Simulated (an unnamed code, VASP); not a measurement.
**TaC5 in VASP and in the unnamed code**

```
Ta C
1.0
     2.56308   -3.95209    0.00000
     2.56308    3.95209    0.00000
     0.00000    0.00000    4.31409
Ta C
1 5
Cartesian
  2.5631 0.0000 0.0000
  2.5631 -1.7045 0.0000
  2.5631 1.7045 0.0000
  1.2815 1.9760 2.1213
  1.2815 -1.9760 2.1928
  0.0000 0.0000 0.0000
```

Alike in both runs: task relaxation of cell and atoms; functional PBE; k mesh 4 × 4 × 4; occupations gaussian, width 0.1 eV; no spin polarisation.

|  | VASP | unnamed code |
| --- | --- | --- |
| version | VASP 6.6.1 | unnamed code |
| potentials or method | VASP PAW PBE potentials, release 64 (Ta_pv, C), cutoff 600 eV | scalar-relativistic, plane waves, PAW |
| valence electrons in the cell | 31 | 33 |

|  | VASP | unnamed code | unnamed code less VASP |
| --- | --- | --- | --- |
| gap on the k mesh at the Fermi level, each at its own relaxed structure (eV) | none | none | - |
| relaxed volume (Å³/atom) | 10.39 | 10.37 | -0.017 |
| relaxed length of the cell vector where the two differ most in proportion (Å) | 3.285 | 3.279 | -0.0055 |

A gap of «none» marks a metal or a gap that the smearing closes. VASP's potentials hold 31 valence electrons a cell and the unnamed code's 33, so a difference there can come from the potentials and not from the codes.

The k mesh is coarse, so the values compare programs but aren't converged. Neither program's run includes spin-orbit coupling. Noted on VASP's run: the volume moved by over 15 %.

Run times:

- unnamed code: 5.1 min of wall time on 1 thread of an Intel Xeon at 2.5 GHz (Skylake/Cascade Lake), started by `dft run input.yaml --threads 1 --pin off --max-ram 2560MiB --backend cpu --events-out ev --progress --plain --runs-dir out`.

Each time is that of a single run on a host shared with other jobs, which can slow it. The unnamed code's time covers its whole relaxation, of 23 steps. The unnamed code was a development build.
